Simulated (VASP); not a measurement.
# Zn (Fd-3m) in VASP: notebook

The runs below take Zn through single point, with r2SCAN.

Everything below comes from runs of VASP 6.6.1. Logs are shortened: lines on timing, memory, paths and dates and some standing lists are left out, and cuts for length are marked.

## 1. The cell of the first run

The structure is cubic, space group Fd-3m (No. 227). Conventional cell: a = 5.687 Å, b = 5.687 Å, c = 5.687 Å, α = 90.00°, β = 90.00°, γ = 90.00°. Within 3.3 Å of Zn (site symmetry -43m) lie 4 Zn at 2.46 Å.

This isn't the form of Zn at room conditions, which is hcp.

## 2. Single point, r2SCAN (22.99 Å³/atom)

POSCAR reads:

```
Zn
1.0
    0.0000000000      2.8433823290      2.8433823290
    2.8433823290      0.0000000000      2.8433823290
    2.8433823290      2.8433823290      0.0000000000
Zn
2
Direct
    0.1250000000      0.1250000000      0.1250000000
    0.8750000000      0.8750000000      0.8750000000
```

INCAR.step1 reads:

```
PREC = Accurate ; ENCUT = 520
ISMEAR = -1 ; SIGMA = 0.1
LREAL = False ; LASPH = True
NELM = 60 ; NBANDS = 19
GGA = PE ; ALGO = Normal
EDIFF = 1E-4 ; LWAVE = True
LCHARG = False
```

INCAR.step2 reads:

```
PREC = Accurate ; ENCUT = 520
EDIFF = 1E-6 ; ISMEAR = -1
SIGMA = 0.1 ; LREAL = False
LASPH = True ; NELM = 60
ALGO = Normal ; ISIF = 2
LWAVE = False ; LCHARG = False
METAGGA = R2SCAN ; LMIXTAU = True
NBANDS = 19 ; ISTART = 1
```

KPOINTS reads:

```
Automatic mesh
0
Gamma
  11 11 11
```

Potentials or basis: VASP PAW PBE potentials, release 64 (Zn).

Run with:

```sh
cat potpaw_PBE.64/Zn/POTCAR > POTCAR
cp INCAR.step1 INCAR
mpirun -np 1 vasp_std > vasp.out
cp INCAR.step2 INCAR
mpirun -np 1 vasp_std > vasp.out
```

OUTCAR:

```text
PREC = Accurate
   ENCUT = 520
   EDIFF = 1E-6
   ISMEAR = -1
   LREAL = False
   LASPH = True
   NELM = 60
   ISIF = 2
   METAGGA = R2SCAN
   ISTART = 1

 ion  position               nearest neighbor table
   1  0.125  0.125  0.125-   2 2.46   2 2.46   2 2.46   2 2.46
   2  0.875  0.875  0.875-   1 2.46   1 2.46   1 2.46   1 2.46

  LATTYP: Found a face centered cubic cell.
 ALAT       =     5.6867646580

  Lattice vectors:

 A1 = (   0.0000000000,   2.8433823290,   2.8433823290)
 A2 = (   2.8433823290,   0.0000000000,   2.8433823290)
 A3 = (   2.8433823290,   2.8433823290,   0.0000000000)

Analysis of symmetry for initial positions (statically):
=====================================================================
 Subroutine PRICEL returns:
 Original cell was already a primitive cell.

 Routine SETGRP: Setting up the symmetry group for a
 face centered cubic supercell.

 Subroutine GETGRP returns: Found 48 space group operations
 (whereof 12 operations were pure point group operations)
 out of a pool of 48 trial point group operations.

The static configuration has the point symmetry D_3d.
 The point group associated with its full space group is O_h .

Analysis of symmetry for dynamics (positions and initial velocities):
=====================================================================
 Subroutine PRICEL returns:
 Original cell was already a primitive cell.

 Routine SETGRP: Setting up the symmetry group for a
 face centered cubic supercell.

 Subroutine GETGRP returns: Found 48 space group operations
 (whereof 12 operations were pure point group operations)
 out of a pool of 48 trial point group operations.

The dynamic configuration has the point symmetry D_3d.
 The point group associated with its full space group is O_h .

 Subroutine INISYM returns: Found 48 space group operations
 (whereof 12 operations are pure point group operations),
 and found     1 'primitive' translations

----------------------------------------------------------------------------------------

                                     Primitive cell

  volume of cell :      45.9765

  direct lattice vectors                    reciprocal lattice vectors
     0.000000000  2.843382329  2.843382329    -0.175846911  0.175846911  0.175846911
     2.843382329  0.000000000  2.843382329     0.175846911 -0.175846911  0.175846911
     2.843382329  2.843382329  0.000000000     0.175846911  0.175846911 -0.175846911

  length of vectors
     4.021149853  4.021149853  4.021149853     0.304575785  0.304575785  0.304575785

  position of ions in fractional coordinates (direct lattice)
     0.125000000  0.125000000  0.125000000
     0.875000000  0.875000000  0.875000000

  ion indices of the primitive-cell ions
   primitive index   ion index
                 1           1
                 2           2

----------------------------------------------------------------------------------------

 KPOINTS: Automatic mesh

Automatic generation of k-mesh.
 Grid dimensions read from file:
 generate k-points for:   11   11   11

 Generating k-lattice:

  Cartesian coordinates                     Fractional coordinates (reciprocal lattice)
    -0.015986083  0.015986083  0.015986083     0.090909091  0.000000000  0.000000000
     0.015986083 -0.015986083  0.015986083     0.000000000  0.090909091  0.000000000
     0.015986083  0.015986083 -0.015986083     0.000000000  0.000000000  0.090909091

  Length of vectors
     0.027688708  0.027688708  0.027688708

  Shift w.r.t. Gamma in fractional coordinates (k-lattice)
     0.000000000  0.000000000  0.000000000

 Subroutine IBZKPT returns following result:
 ===========================================

 Found     56 irreducible k-points:

 Following reciprocal coordinates:
            Coordinates               Weight
  0.000000  0.000000  0.000000      1.000000
  0.090909  0.000000  0.000000      8.000000
  0.181818  0.000000  0.000000      8.000000
  0.272727  0.000000  0.000000      8.000000
  0.363636  0.000000  0.000000      8.000000
  0.454545  0.000000  0.000000      8.000000
[... 16 lines left out ...]
 -0.272727  0.181818  0.000000     24.000000
 -0.181818  0.181818  0.000000     12.000000
 [... further k-points ...]
   k-points           NKPTS =     56   k-points in BZ     NKDIM =     56   number of bands    NBANDS=     19
   number of dos      NEDOS =    301   number of ions     NIONS =      2
   total plane-waves  NPLWV =  27000
   dimension x,y,z NGX =    30 NGY =   30 NGZ =   30
   dimension x,y,z NGXF=    60 NGYF=   60 NGZF=   60
   ions per type =               2
   NGX,Y,Z   is equivalent  to a cutoff of  12.40, 12.40, 12.40 a.u.
   NGXF,Y,Z  is equivalent  to a cutoff of  24.81, 24.81, 24.81 a.u.
 SYSTEM =  unknown system
   PREC   = accura    normal or accurate (medium, high low for compatibility)
   ISTART =      1    job   : 0-new  1-cont  2-samecut
   ICHARG =      0    charge: 1-file 2-atom 10-const
   ISPIN  =      1    spin polarized calculation?
   LNONCOLLINEAR =      F non collinear calculations
   LSORBIT =      F    spin-orbit coupling
   LASPH  =      T    aspherical Exc in radial PAW
   ENCUT  =  520.0 eV  38.22 Ry    6.18 a.u.   7.48  7.48  7.48*2*pi/ulx,y,z
   NELM   =     60;   NELMIN=  2; NELMDL=  0     # of ELM steps
   EDIFF  = 0.1E-05   stopping-criterion for ELM
   LREAL  =      F    real-space projection
   EDIFFG = 0.1E-04   stopping-criterion for IOM
   NSW    =      0    number of steps for IOM
   IBRION =     -1    ionic relax: 0-MD 1-quasi-New 2-CG
   NFREE  =      0    steps in history (QN), initial steepest desc. (CG)
   ISIF   =      2    stress and relaxation
   ISYM   =      2    0-nonsym 1-usesym 2-fastsym
   POTIM  = 0.5000    time-step for ionic-motion
   TEBEG  =    0.0;   TEEND  =   0.0 temperature during run
   PSTRESS=    0.0 pullay stress
   NELECT =      24.0000    total number of electrons
   NUPDOWN=      -1.0000    fix difference up-down
   EMIN   =  10.00;   EMAX   =-10.00  energy-range for DOS
   EFERMI =   0.00;   METHOD = LEGACY
   ISMEAR =    -1;   SIGMA  =   0.10  broadening in eV -4-tet -1-fermi 0-gaus
   EFERMI_NEDOS =   21; number of points for ismear=-14 and -15
   IALGO  =     38    algorithm
   IMIX   =      4    mixing-type and parameters
     AMIX     =   0.40;   BMIX     =  1.00
     AMIX_MAG =   1.60;   BMIX_MAG =  1.00
  volume/ion in A,a.u.               =      22.99       155.13
  Fermi-wavevector in a.u.,A,eV,Ry     =   1.318156  2.490953 23.640585  1.737534
  Thomas-Fermi vector in A             =   2.448145
   LORBIT       =      0    0 simple, 1 ext, 2 COOP (PROOUT), +10 PAW based schemes
   METAGGA = R2SCAN    functional components
   LHFCALC =     F    Hartree Fock is set to
   AEXX    =    0.0000 exact exchange contribution
   IVDW    =     0    specifies the selected vdW correction
   LEPSILON=     F    determine dielectric tensor
   LRPA    =     F    only Hartree local field effects (RPA)
 non-spin polarized calculation
  energy-cutoff  :      520.00
  volume of cell :       45.98
 maximum number of plane-waves:      1258
 NGX is ok and might be reduce to    30

 number of electron      23.9999987 magnetization

 Free energy of the ion-electron system (eV)
  ---------------------------------------------------
  ext. energy  EPLUGINS =         0.00000000
  ---------------------------------------------------
  free energy    TOTEN  =       -16.68585208 eV

  energy without entropy =      -16.65970136  energy(sigma->0) =      -16.67277672

 E-fermi :   0.4308     XC(G=0):  -9.9664

 val. band max:        0.3539038316   @ k =  -0.3636   0.4545   0.1818
 cond. band min:       0.4593185964   @ k =   0.3636   0.2727   0.0000
 fundamental gap:      0.1054147648
 Fermi energy:         0.4308319422

 k-point     1 :       0.0000    0.0000    0.0000
  band No.  band energies     occupation
      1      -7.7622      2.00000
      2      -7.5595      2.00000
      3      -7.5595      2.00000
      4      -7.5595      2.00000
      5      -7.5128      2.00000
      6      -7.5128      2.00000
[... 11 lines left out ...]
     18       8.8556      0.00000
     19      10.5121      0.00000

 k-point     2 :       0.0909    0.0000    0.0000
  band No.  band energies     occupation
      1      -7.6664      2.00000
      2      -7.5854      2.00000
      3      -7.5854      2.00000
      4      -7.5557      2.00000
      5      -7.4768      2.00000
      6      -7.4768      2.00000
[... 11 lines left out ...]
     18       9.7033      0.00000
     19      11.2460      0.00000

 k-point     3 :       0.1818    0.0000    0.0000
  band No.  band energies     occupation
      1      -7.6091      2.00000
      2      -7.6090      2.00000
      3      -7.5628      2.00000
      4      -7.4290      2.00000
      5      -7.4290      2.00000
      6      -7.4193      2.00000
[... 11 lines left out ...]
     18      10.9528      0.00000
     19      11.8883      0.00000

 k-point     4 :       0.2727    0.0000    0.0000
  band No.  band energies     occupation
      1      -7.6144      2.00000
      2      -7.6144      2.00000
      3      -7.5521      2.00000
      4      -7.4002      2.00000
      5      -7.4002      2.00000
      6      -7.2686      2.00000
[... 11 lines left out ...]
     18      10.9364      0.00000
     19      12.6380      0.00000

 k-point     5 :       0.3636    0.0000    0.0000
  band No.  band energies     occupation
      1      -7.6048      2.00000
      2      -7.6047      2.00000
      3      -7.5396      2.00000
      4      -7.3979      2.00000
      5      -7.3979      2.00000
      6      -7.2526      2.00000
[... 11 lines left out ...]
     18      10.3976      0.00000
     19      13.9226      0.00000
[... 334 lines left out ...]
      2      -7.6084      2.00000
      3      -7.5059      2.00000
      4      -7.3296      2.00000
      5      -7.3078      2.00000
      6      -7.2675      2.00000
[... 11 lines left out ...]
     18      12.0189      0.00000
     19      13.4407      0.00000

 k-point    22 :      -0.3636    0.1818    0.0000
  band No.  band energies     occupation
      1      -7.6553      2.00000
      2      -7.6331      2.00000
      3      -7.4804      2.00000
      4      -7.3814      2.00000
      5      -7.2824      2.00000
      6      -7.2529      2.00000
[... 11 lines left out ...]
     18      12.7206      0.00000
     19      13.3184      0.00000

 k-point    23 :      -0.2727    0.1818    0.0000
  band No.  band energies     occupation
      1      -7.6526      2.00000
      2      -7.6337      2.00000
      3      -7.4887      2.00000
      4      -7.4128      2.00000
      5      -7.2811      2.00000
      6      -7.2342      2.00000
[... 11 lines left out ...]
     18      11.3063      0.00000
     19      11.8362      0.00000

 k-point    24 :      -0.1818    0.1818    0.0000
  band No.  band energies     occupation
      1      -7.6571      2.00000
      2      -7.6063      2.00000
      3      -7.5277      2.00000
      4      -7.4203      2.00000
      5      -7.3187      2.00000
      6      -7.2410      2.00000
[... 11 lines left out ...]
     18      10.0760      0.00000
     19      11.1949      0.00000

 [... further k-points ...]
[... 5 lines left out ...]
  --------------------------------------------------------------------------------------
  -------------------------------------------------------------------------------------
  Total        0.0660661      0.0660661      0.0660661     -0.0000000      0.0000000     -0.0000000
  in kB        2.3022565      2.3022565      2.3022565     -0.0000000      0.0000000     -0.0000000
  external PRESSURE =       2.3022565 kB  Pullay stress =       0.0000000 kB

 VOLUME and BASIS-vectors are now :
 -----------------------------------------------------------------------------
  energy-cutoff  :      520.00
  volume of cell :       45.98
      direct lattice vectors                 reciprocal lattice vectors
     0.000000000  2.843382329  2.843382329    -0.175846911  0.175846911  0.175846911
     2.843382329  0.000000000  2.843382329     0.175846911 -0.175846911  0.175846911
     2.843382329  2.843382329  0.000000000     0.175846911  0.175846911 -0.175846911

 POSITION                                       TOTAL-FORCE (eV/Angst)
 -----------------------------------------------------------------------------------
      0.71085      0.71085      0.71085         0.000000     -0.000000     -0.000000
      4.97592      4.97592      4.97592        -0.000000      0.000000      0.000000
 -----------------------------------------------------------------------------------
    total drift:                               -0.000000      0.000000      0.000000

  FREE ENERGIE OF THE ION-ELECTRON SYSTEM (eV)
  ---------------------------------------------------
  free  energy   TOTEN  =       -16.6858520841 eV

  energy  without entropy=      -16.6597013618  energy(sigma->0) =      -16.67277672
```

Wall time 2.6 min (1 thread of Intel Xeon 8481C, shared host); peak memory 0.19 GiB.

Results:

```yaml
Free_energy: -16.6859 eV
Pressure: 0.2 GPa
Band_gap_on_the_k_mesh: zero (bands 12 and 13 overlap by 6.50 eV)
```

Caveat: the PAW data sets were made with another functional, which shifts forces and pressure a little.

(Continued in part 2 of 2.)

The gap in the log of VASP goes by the Fermi energy; the results here count the filled bands.